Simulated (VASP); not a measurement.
Set up this calculation in VASP 6.6.1, as the native input.

```
Task                   : single point
Functional             : PBE
Potentials or basis    : VASP PAW PBE potentials, release 64 (Bi_d, Mo_sv)
Cutoff                 : 500 eV
k mesh                 : 5 × 5 × 5
Occupations            : gaussian, width 0.2 eV
Spin                   : no spin polarisation
Dipole correction      : no
Further INCAR settings : ALGO = Normal; EDIFF = 1e-06; NBANDS = 36
```

The structure of BiMo3 lies in POSCAR:

```
BiMo3
1.0
    0.0000000000      3.2800102128      3.2800102128
    3.2800102128      0.0000000000      3.2800102128
    3.2800102128      3.2800102128      0.0000000000
Bi Mo
1 3
Direct
    0.5000000000      0.5000000000      0.5000000000
    0.7500000000      0.7500000000      0.7500000000
    0.2500000000      0.2500000000      0.2500000000
    0.0000000000      0.0000000000      0.0000000000
```

The cell was generated, and may not be a known phase.

These files were run (other wordings do the same):

INCAR

```
PREC = Accurate
ENCUT = 500
EDIFF = 1E-6
ISMEAR = 0
SIGMA = 0.2
LREAL = False
LASPH = True
NELM = 120
ALGO = Normal
ISIF = 2
LWAVE = False
LCHARG = True
GGA = PE
LELF = True
LVHAR = True
NBANDS = 36
GGA_COMPAT = False
```

KPOINTS

```
Automatic mesh
0
Gamma
  5 5 5
```

Potentials or basis: VASP PAW PBE potentials, release 64 (Bi_d, Mo_sv).

Command:

```bash
$ cat potpaw_PBE.64/Bi_d/POTCAR potpaw_PBE.64/Mo_sv/POTCAR > POTCAR
$ mpirun -np 1 vasp_std > vasp.out
```

Results of the run:

```
Pressure               : 0.5 GPa
Band gap on the k mesh : zero (an odd number of electrons rules out a gap without spin polarisation)
```

Caveat: spin-orbit coupling is left out, which moves the levels of the heavy elements.

It took 31 s on 1 thread of Intel(R) Xeon(R) Processor (Emerald Rapids) (shared host), peak memory 0.2 GiB.
